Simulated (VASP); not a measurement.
# Ge3Cl2 (P-6m2) in VASP: single point with PBE

Aim: the single point of Ge3Cl2 with PBE.

Program: VASP 6.6.1. These are calculated values, not measurements. Logs are shortened: lines on timing, memory, paths and dates and some standing lists are left out, and cuts for length are marked.

## 1. The cell of the first run

Symmetry: P-6m2, No. 187, hexagonal system. Conventional cell: a = 4.759 Å, b = 4.759 Å, c = 7.753 Å, α = 90.00°, β = 90.00°, γ = 120.00°. Ge (site symmetry 3m) has 4 Cl at 2.53 to 3.06 Å and 4 Ge at 2.69 to 3.06 Å within 3.3 Å. Ge (site symmetry -6m2) has 3 Cl at 2.75 Å and 6 Ge at 3.06 Å within 3.6 Å. Cl (site symmetry -6m2) has 2 Ge at 2.53 Å within 3.3 Å. Cl (site symmetry -6m2) has 9 Ge at 2.75 to 3.06 Å within 3.6 Å.

The cell was generated, and may not be a known phase.

## 2. Single point, PBE

INCAR reads:

```
SYSTEM = Ge3Cl2
PREC     = Accurate       ! precision mode
ENCUT    = 500            ! plane-wave cutoff, eV
EDIFF    = 1E-6           ! SCF threshold, eV
ISMEAR   = 0              ! smearing method
SIGMA    = 0.2            ! smearing width, eV
LREAL    = .False.        ! projectors in reciprocal space
LASPH    = .True.         ! aspherical terms in the spheres
NELM     = 120            ! most SCF steps
ALGO     = Normal         ! electronic algorithm
ISIF     = 2              ! what is computed and relaxed
LWAVE    = .False.        ! write WAVECAR
LCHARG   = .False.        ! write CHGCAR
GGA      = PE             ! functional
NBANDS   = 36             ! bands
GGA_COMPAT= .False.
```

KPOINTS reads:

```
Automatic mesh
0
Gamma
  5 5 2
  0 0 0
```

POSCAR reads:

```
Ge3Cl2
1.0
    4.7587901050      0.0000000000      0.0000000000
   -2.3793950525      4.1212331222      0.0000000000
    0.0000000000      0.0000000000      7.7534468113
Ge Cl
3 2
Direct
    0.6666666667      0.3333333333      0.3264386382
    0.6666666667      0.3333333333      0.6735613618
    0.3333333333      0.6666666667      0.5000000000
    0.6666666667      0.3333333333      0.0000000000
    0.0000000000      0.0000000000      0.5000000000
```

Potentials or basis: VASP PAW PBE potentials, release 64 (Ge_d, Cl).

Command:

```sh
$ cat potpaw_PBE.64/Ge_d/POTCAR potpaw_PBE.64/Cl/POTCAR > POTCAR
$ mpirun -np 1 vasp_std > vasp.out
```

OUTCAR:

```text
SYSTEM = Ge3Cl2
   PREC = Accurate
   ENCUT = 500
   EDIFF = 1E-6
   ISMEAR = 0
   LREAL = .False.
   LASPH = .True.
   NELM = 120
   ISIF = 2
   GGA = PE

 ion  position               nearest neighbor table
   1  0.667  0.333  0.326-   4 2.53   2 2.69
   2  0.667  0.333  0.674-   4 2.53   1 2.69
   3  0.333  0.667  0.500-   5 2.75   5 2.75   5 2.75
   4  0.667  0.333  0.000-   1 2.53   2 2.53
   5  0.000  0.000  0.500-   3 2.75   3 2.75   3 2.75

  LATTYP: Found a hexagonal cell.
 ALAT       =     4.7587901050
 C/A-ratio  =     1.6292895127

  Lattice vectors:

 A1 = (   4.7587901050,   0.0000000000,   0.0000000000)
 A2 = (  -2.3793950525,   4.1212331222,   0.0000000000)
 A3 = (   0.0000000000,   0.0000000000,   7.7534468113)

Analysis of symmetry for initial positions (statically):
=====================================================================
 Subroutine PRICEL returns:
 Original cell was already a primitive cell.

 Routine SETGRP: Setting up the symmetry group for a
 hexagonal supercell.

 Subroutine GETGRP returns: Found 12 space group operations
 (whereof 12 operations were pure point group operations)
 out of a pool of 24 trial point group operations.

The static configuration has the point symmetry D_3h.

Analysis of symmetry for dynamics (positions and initial velocities):
=====================================================================
 Subroutine PRICEL returns:
 Original cell was already a primitive cell.

 Routine SETGRP: Setting up the symmetry group for a
 hexagonal supercell.

 Subroutine GETGRP returns: Found 12 space group operations
 (whereof 12 operations were pure point group operations)
 out of a pool of 24 trial point group operations.

The dynamic configuration has the point symmetry D_3h.

 Subroutine INISYM returns: Found 12 space group operations
 (whereof 12 operations are pure point group operations),
 and found     1 'primitive' translations

----------------------------------------------------------------------------------------

                                     Primitive cell

  volume of cell :     152.0612

  direct lattice vectors                    reciprocal lattice vectors
     4.758790105  0.000000000  0.000000000     0.210137446  0.121322911  0.000000000
    -2.379395053  4.121233122  0.000000000     0.000000000  0.242645822  0.000000000
     0.000000000  0.000000000  7.753446811     0.000000000  0.000000000  0.128974896

  length of vectors
     4.758790105  4.758790105  7.753446811     0.242645822  0.242645822  0.128974896

  position of ions in fractional coordinates (direct lattice)
     0.666666667  0.333333333  0.326438638
     0.666666667  0.333333333  0.673561362
     0.333333333  0.666666667  0.500000000
     0.666666667  0.333333333  0.000000000
     0.000000000  0.000000000  0.500000000

  ion indices of the primitive-cell ions
   primitive index   ion index
                 1           1
                 2           2
                 3           3
                 4           4
                 5           5

----------------------------------------------------------------------------------------

 KPOINTS: Automatic mesh

Automatic generation of k-mesh.
 Grid dimensions read from file:
 generate k-points for:    5    5    2

 Generating k-lattice:

  Cartesian coordinates                     Fractional coordinates (reciprocal lattice)
     0.042027489  0.024264582  0.000000000     0.200000000  0.000000000  0.000000000
     0.000000000  0.048529164  0.000000000     0.000000000  0.200000000  0.000000000
     0.000000000  0.000000000  0.064487448     0.000000000  0.000000000  0.500000000

  Length of vectors
     0.048529164  0.048529164  0.064487448

  Shift w.r.t. Gamma in fractional coordinates (k-lattice)
     0.000000000  0.000000000  0.000000000

 Subroutine IBZKPT returns following result:
 ===========================================

 Found     10 irreducible k-points:

 Following reciprocal coordinates:
            Coordinates               Weight
  0.000000  0.000000  0.000000      1.000000
  0.200000  0.000000  0.000000      6.000000
  0.400000 -0.000000  0.000000      6.000000
  0.200000  0.200000  0.000000      6.000000
  0.400000  0.200000  0.000000      6.000000
  0.000000  0.000000  0.500000      1.000000
  0.200000  0.000000  0.500000      6.000000
  0.400000 -0.000000  0.500000      6.000000
  0.200000  0.200000  0.500000      6.000000
  0.400000  0.200000  0.500000      6.000000
   k-points           NKPTS =     10   k-points in BZ     NKDIM =     10   number of bands    NBANDS=     36
   number of dos      NEDOS =    301   number of ions     NIONS =      5
   total plane-waves  NPLWV =  77760
   dimension x,y,z NGX =    36 NGY =   36 NGZ =   60
   dimension x,y,z NGXF=    72 NGYF=   72 NGZF=  120
   ions per type =               3   2
   NGX,Y,Z   is equivalent  to a cutoff of  12.58, 12.58, 12.86 a.u.
   NGXF,Y,Z  is equivalent  to a cutoff of  25.15, 25.15, 25.73 a.u.
 SYSTEM =  Ge3Cl2
   PREC   = accura    normal or accurate (medium, high low for compatibility)
   ISTART =      0    job   : 0-new  1-cont  2-samecut
   ICHARG =      2    charge: 1-file 2-atom 10-const
   ISPIN  =      1    spin polarized calculation?
   LNONCOLLINEAR =      F non collinear calculations
   LSORBIT =      F    spin-orbit coupling
   LASPH  =      T    aspherical Exc in radial PAW
   ENCUT  =  500.0 eV  36.75 Ry    6.06 a.u.   8.68  8.68 14.14*2*pi/ulx,y,z
   NELM   =    120;   NELMIN=  2; NELMDL= -5     # of ELM steps
   EDIFF  = 0.1E-05   stopping-criterion for ELM
   LREAL  =      F    real-space projection
   EDIFFG = 0.1E-04   stopping-criterion for IOM
   NSW    =      0    number of steps for IOM
   IBRION =     -1    ionic relax: 0-MD 1-quasi-New 2-CG
   NFREE  =      0    steps in history (QN), initial steepest desc. (CG)
   ISIF   =      2    stress and relaxation
   ISYM   =      2    0-nonsym 1-usesym 2-fastsym
   POTIM  = 0.5000    time-step for ionic-motion
   TEBEG  =    0.0;   TEEND  =   0.0 temperature during run
   PSTRESS=    0.0 pullay stress
   NELECT =      56.0000    total number of electrons
   NUPDOWN=      -1.0000    fix difference up-down
   EMIN   =  10.00;   EMAX   =-10.00  energy-range for DOS
   EFERMI =   0.00;   METHOD = LEGACY
   ISMEAR =     0;   SIGMA  =   0.20  broadening in eV -4-tet -1-fermi 0-gaus
   EFERMI_NEDOS =   21; number of points for ismear=-14 and -15
   IALGO  =     38    algorithm
   IMIX   =      4    mixing-type and parameters
     AMIX     =   0.40;   BMIX     =  1.00
     AMIX_MAG =   1.60;   BMIX_MAG =  1.00
  volume/ion in A,a.u.               =      30.41       205.23
  Fermi-wavevector in a.u.,A,eV,Ry     =   1.173450  2.217499 18.735023  1.376985
  Thomas-Fermi vector in A             =   2.309863
   LORBIT       =      0    0 simple, 1 ext, 2 COOP (PROOUT), +10 PAW based schemes
   GGA     = PE    functional components
   LHFCALC =     F    Hartree Fock is set to
   AEXX    =    0.0000 exact exchange contribution
   IVDW    =     0    specifies the selected vdW correction
   LEPSILON=     F    determine dielectric tensor
   LRPA    =     F    only Hartree local field effects (RPA)
 non-spin polarized calculation
 Gauss-broadening in eV      SIGMA  =   0.20
  energy-cutoff  :      500.00
  volume of cell :      152.06
 maximum number of plane-waves:      3877
 NGX is ok and might be reduce to    36

 number of electron      56.0000055 magnetization

 Free energy of the ion-electron system (eV)
  ---------------------------------------------------
  ext. energy  EPLUGINS =         0.00000000
  ---------------------------------------------------
  free energy    TOTEN  =       -16.44296314 eV

  energy without entropy =      -16.40196524  energy(sigma->0) =      -16.42246419

 E-fermi :   1.8570     XC(G=0):  -7.9848

 val. band max:        1.7803957309   @ k =   0.4000   0.2000   0.0000
 cond. band min:       1.8932920968   @ k =   0.2000   0.2000   0.0000
 fundamental gap:      0.1128963659
 Fermi energy:         1.8569934326

 k-point     1 :       0.0000    0.0000    0.0000
  band No.  band energies     occupation
      1     -23.0862      2.00000
      2     -23.0862      2.00000
      3     -23.0859      2.00000
      4     -23.0825      2.00000
      5     -23.0825      2.00000
      6     -23.0547      2.00000
[... 28 lines left out ...]
     35       6.9095      0.00000
     36       8.3246      0.00000

 k-point     2 :       0.2000    0.0000    0.0000
  band No.  band energies     occupation
      1     -23.0866      2.00000
      2     -23.0863      2.00000
      3     -23.0857      2.00000
      4     -23.0820      2.00000
      5     -23.0820      2.00000
      6     -23.0545      2.00000
[... 28 lines left out ...]
     35       7.1346      0.00000
     36       8.5577      0.00000

 k-point     3 :       0.4000   -0.0000    0.0000
  band No.  band energies     occupation
      1     -23.0871      2.00000
      2     -23.0865      2.00000
      3     -23.0854      2.00000
      4     -23.0813      2.00000
      5     -23.0811      2.00000
      6     -23.0541      2.00000
[... 28 lines left out ...]
     35       7.7629      0.00000
     36       8.2413      0.00000

 k-point     4 :       0.2000    0.2000    0.0000
  band No.  band energies     occupation
      1     -23.0873      2.00000
      2     -23.0861      2.00000
      3     -23.0855      2.00000
      4     -23.0815      2.00000
      5     -23.0812      2.00000
      6     -23.0542      2.00000
[... 28 lines left out ...]
     35       7.4356      0.00000
     36       8.7543      0.00000

 k-point     5 :       0.4000    0.2000    0.0000
  band No.  band energies     occupation
      1     -23.0878      2.00000
      2     -23.0859      2.00000
      3     -23.0853      2.00000
      4     -23.0812      2.00000
      5     -23.0807      2.00000
      6     -23.0539      2.00000
[... 28 lines left out ...]
     35       7.9889      0.00000
     36       8.8268      0.00000

 k-point     6 :       0.0000    0.0000    0.5000
  band No.  band energies     occupation
      1     -23.0862      2.00000
      2     -23.0862      2.00000
      3     -23.0838      2.00000
      4     -23.0825      2.00000
      5     -23.0825      2.00000
      6     -23.0547      2.00000
[... 28 lines left out ...]
     35       6.4787      0.00000
     36       7.9335      0.00000

 k-point     7 :       0.2000    0.0000    0.5000
  band No.  band energies     occupation
      1     -23.0865      2.00000
      2     -23.0863      2.00000
      3     -23.0836      2.00000
      4     -23.0820      2.00000
      5     -23.0820      2.00000
      6     -23.0545      2.00000
[... 28 lines left out ...]
     35       6.3390      0.00000
     36       7.9222      0.00000

 k-point     8 :       0.4000   -0.0000    0.5000
  band No.  band energies     occupation
      1     -23.0871      2.00000
      2     -23.0865      2.00000
      3     -23.0834      2.00000
      4     -23.0813      2.00000
      5     -23.0811      2.00000
      6     -23.0540      2.00000
[... 28 lines left out ...]
     35       6.7150      0.00000
     36       8.3143      0.00000

 k-point     9 :       0.2000    0.2000    0.5000
  band No.  band energies     occupation
      1     -23.0873      2.00000
      2     -23.0861      2.00000
      3     -23.0834      2.00000
      4     -23.0815      2.00000
      5     -23.0812      2.00000
      6     -23.0541      2.00000
[... 28 lines left out ...]
     35       6.7989      0.00000
     36       8.0829      0.00000

 k-point    10 :       0.4000    0.2000    0.5000
  band No.  band energies     occupation
      1     -23.0878      2.00000
      2     -23.0859      2.00000
      3     -23.0833      2.00000
      4     -23.0812      2.00000
      5     -23.0807      2.00000
      6     -23.0538      2.00000
[... 28 lines left out ...]
     35       6.6382      0.00000
     36       8.5277      0.00000

------------------------ aborting loop because EDIFF is reached ----------------------------------------

  FORCE on cell =-STRESS in cart. coord.  units (eV):
  Direction    XX          YY          ZZ          XY          YZ          ZX
  --------------------------------------------------------------------------------------
  -------------------------------------------------------------------------------------
  Total        0.3056954      0.3056954     -0.0512746      0.0000000      0.0000000      0.0000000
  in kB        3.2209272      3.2209272     -0.5402499      0.0000000      0.0000000      0.0000000
  external PRESSURE =       1.9672015 kB  Pullay stress =       0.0000000 kB

 VOLUME and BASIS-vectors are now :
 -----------------------------------------------------------------------------
  energy-cutoff  :      500.00
  volume of cell :      152.06
      direct lattice vectors                 reciprocal lattice vectors
     4.758790105  0.000000000  0.000000000     0.210137446  0.121322911  0.000000000
    -2.379395053  4.121233122  0.000000000     0.000000000  0.242645822  0.000000000
     0.000000000  0.000000000  7.753446811     0.000000000  0.000000000  0.128974896

 POSITION                                       TOTAL-FORCE (eV/Angst)
 -----------------------------------------------------------------------------------
      2.37940      1.37374      2.53102         0.000000     -0.000000     -0.063727
      2.37940      1.37374      5.22242         0.000000      0.000000      0.063727
     -0.00000      2.74749      3.87672         0.000000      0.000000      0.000000
      2.37940      1.37374      0.00000         0.000000      0.000000      0.000000
      0.00000      0.00000      3.87672        -0.000000      0.000000      0.000000
 -----------------------------------------------------------------------------------
    total drift:                                0.000000     -0.000000      0.000000

  FREE ENERGIE OF THE ION-ELECTRON SYSTEM (eV)
  ---------------------------------------------------
  free  energy   TOTEN  =       -16.4429631445 eV

  energy  without entropy=      -16.4019652362  energy(sigma->0) =      -16.42246419
```

Run time: 52 s. Hardware: 1 thread of Intel Xeon 8481C, shared host; peak memory 0.27 GiB.

What came out:

```
Free energy            : -16.4430 eV
Pressure               : 0.2 GPa
Largest force          : 0.064 eV/Å
Band gap on the k mesh : zero (bands 28 and 29 overlap by 0.83 eV)
```

Forces on the atoms (eV/Å):
```
Ge   0.000  0.000 -0.064
Ge   0.000  0.000  0.064
Ge   0.000  0.000  0.000
Cl   0.000  0.000  0.000
Cl   0.000  0.000  0.000
```

Stress tensor (GPa, compression positive):
```
 0.32  0.00  0.00
 0.00  0.32  0.00
 0.00  0.00 -0.05
```

Caveat: the k points lie up to 0.41 Å⁻¹ apart, too coarse for converged energies and pressures of a metal.

The gap in the log of VASP goes by the Fermi energy; the results here count the filled bands.